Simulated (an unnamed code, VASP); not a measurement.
AlCu6 in VASP and in the unnamed code

The input INCAR:

```
PREC = Accurate
ENCUT = 600
EDIFF = 1E-7
ISMEAR = 0
SIGMA = 0.2
LREAL = F
LASPH = T
NELM = 120
ALGO = Normal
ISIF = 3
LWAVE = F
LCHARG = F
GGA = PE
IBRION = 2
NSW = 36
EDIFFG = -0.08
GGA_COMPAT = F
NELMIN = 4
```

File KPOINTS:

```
Automatic mesh
0
Gamma
  4 4 4
```

The input POSCAR:

```
AlCu6
1.0
    4.3859648400      0.0000000000      0.0000000000
    0.0000000000      4.3859648400      0.0000000000
    0.0000000000      0.0000000000      4.3859648400
Al Cu
1 6
Direct
    0.5000000000      0.5000000000      0.5000000000
    0.0000000000      0.0000000000      0.6992950400
    0.0000000000      0.0000000000      0.3007049600
    0.0000000000      0.6992950400      0.0000000000
    0.0000000000      0.3007049600      0.0000000000
    0.3007049600      0.0000000000      0.0000000000
    0.6992950400      0.0000000000      0.0000000000
```

Input for the unnamed code:

```yaml
crystal:
  lattice:
    - [4.38596484, 0.0, 0.0]
    - [0.0, 4.38596484, 0.0]
    - [0.0, 0.0, 4.38596484]
  atoms:
    - { symbol: Al, position: [0.5, 0.5, 0.5] }
    - { symbol: Cu, position: [0.0, 0.0, 0.69929504] }
    - { symbol: Cu, position: [0.0, 0.0, 0.30070496] }
    - { symbol: Cu, position: [0.0, 0.69929504, 0.0] }
    - { symbol: Cu, position: [0.0, 0.30070496, 0.0] }
    - { symbol: Cu, position: [0.30070496, 0.0, 0.0] }
    - { symbol: Cu, position: [0.69929504, 0.0, 0.0] }
basis:
  ecutwfc: 420
kpoints:
  mp_grid: { grid: [4, 4, 4] }
hamiltonian:
  xc: pbe
scf:
  occupations: { method: gaussian, width: 0.2 }
  lower_state_search: "off"
output:
  forces: true
  stress: true
  eigenvalues: true
relax:
  adjacent_minimum: "off"
  f_tol: 0.08
  max_steps: 16
  cell: { stress_tol: 0.8 }
```

Change from the starting cell: species swapped into the CeB6 type (Pm-3m, No. 221).

Alike in both runs: task relaxation of cell and atoms; functional PBE; k mesh 4 × 4 × 4; occupations gaussian, width 0.2 eV; no spin polarisation.

|  | VASP | unnamed code |
| --- | --- | --- |
| version | VASP 6.6.1 | unnamed code |
| potentials or method | VASP PAW PBE potentials, release 64 (Al, Cu), cutoff 600 eV | scalar-relativistic, plane waves, PAW |
| valence electrons in the cell | 69 | 117 |

The unnamed code gave:

```
gap on the k mesh at the Fermi level, each at its own relaxed structure (eV)  : none
relaxed volume (Å³/atom)                                                      : 25.60
relaxed length of the cell vector where the two differ most in proportion (Å) : 5.638
```

Q: Estimate VASP's values.

A: gap on the k mesh at the Fermi level, each at its own relaxed structure (eV): none; relaxed volume (Å³/atom): 25.68; relaxed length of the cell vector where the two differ most in proportion (Å): 5.644.

A gap of «none» marks a metal or a gap that the smearing closes. VASP's potentials hold 69 valence electrons a cell and the unnamed code's 117, so a difference there can come from the potentials and not from the codes.

Noted on VASP's run: the volume moved by over 15 %.

Run times:

|  | VASP | unnamed code |
| --- | --- | --- |
| wall time | not given | 47 s |
| run on | 1 core | 1 thread |
| processor | Intel Xeon 8259CL | Intel Xeon 6975P-C (Granite Rapids) |
| launch command | `mpirun -np 1 vasp_std > vasp.out` | `dft run input.yaml --threads 1 --pin off --max-ram 2560MiB --backend cpu --events-out ev --progress --plain --runs-dir out` |

Each time is that of a single run on a host shared with other jobs, which can slow it. The unnamed code's time covers its whole relaxation, of 13 steps. The unnamed code was a development build. These times show the scale of the cost.
